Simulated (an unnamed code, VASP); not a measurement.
# Ta5O in VASP and in the unnamed code

```xyz
6
Lattice="0.0000 3.5102 3.5102 3.5102 0.0000 3.5102 3.5102 3.5102 0.0000" Properties=species:S:1:pos:R:3 pbc="T T T"
Ta    5.2653    5.2653    5.2653
Ta    4.3878    4.3878    2.6327
Ta    4.3878    2.6327    4.3878
Ta    2.6327    4.3878    4.3878
Ta    2.6327    2.6327    2.6327
O     0.0000    0.0000    0.0000
```

Change from the starting cell: species swapped into the CaAu5 type (F-43m, No. 216).

Alike in both runs: task relaxation of cell and atoms; functional PBE; k mesh 4 × 4 × 4; occupations gaussian, width 0.1 eV; no spin polarisation.

|  | VASP | unnamed code |
| --- | --- | --- |
| version | VASP 6.6.1 | unnamed code |
| potentials or method | VASP PAW PBE potentials, release 64 (Ta_pv, O) | scalar-relativistic, plane waves, PAW |
| plane-wave cutoff (eV) | 600 | 420 |
| valence electrons in the cell | 61 | 71 |

|  | VASP | unnamed code | unnamed code less VASP |
| --- | --- | --- | --- |
| gap on the k mesh at the Fermi level, each at its own relaxed structure (eV) | none | none | - |
| relaxed volume (Å³/atom) | 18.85 | 18.86 | +0.007 |
| relaxed length of the cell vector where the two differ most in proportion (Å) | 5.429 | 5.429 | +0.0007 |

A gap of «none» marks a metal or a gap that the smearing closes. VASP's potentials hold 61 valence electrons a cell and the unnamed code's 71, so a difference there can come from the potentials and not from the codes.

The k mesh is coarse, so the values compare programs but aren't converged. Neither program's run includes spin-orbit coupling. Noted on VASP's run: the volume moved by over 15 %.

Time and hardware:

|  | VASP | unnamed code |
| --- | --- | --- |
| wall time | not given | 62 s |
| run on | 1 core | 1 thread |
| processor | Intel Xeon 6975P-C (Granite Rapids) | AMD EPYC (Zen 3) |
| launch command | `mpirun -np 1 vasp_std > vasp.out` | `dft run input.yaml --threads 1 --pin off --max-ram 2560MiB --backend cpu --events-out ev --progress --plain --runs-dir out` |

Each run was timed once on a host shared with other jobs, which can slow it. The unnamed code's time covers its whole relaxation, of 8 steps. The unnamed code was a development build. These times show the scale of the cost.
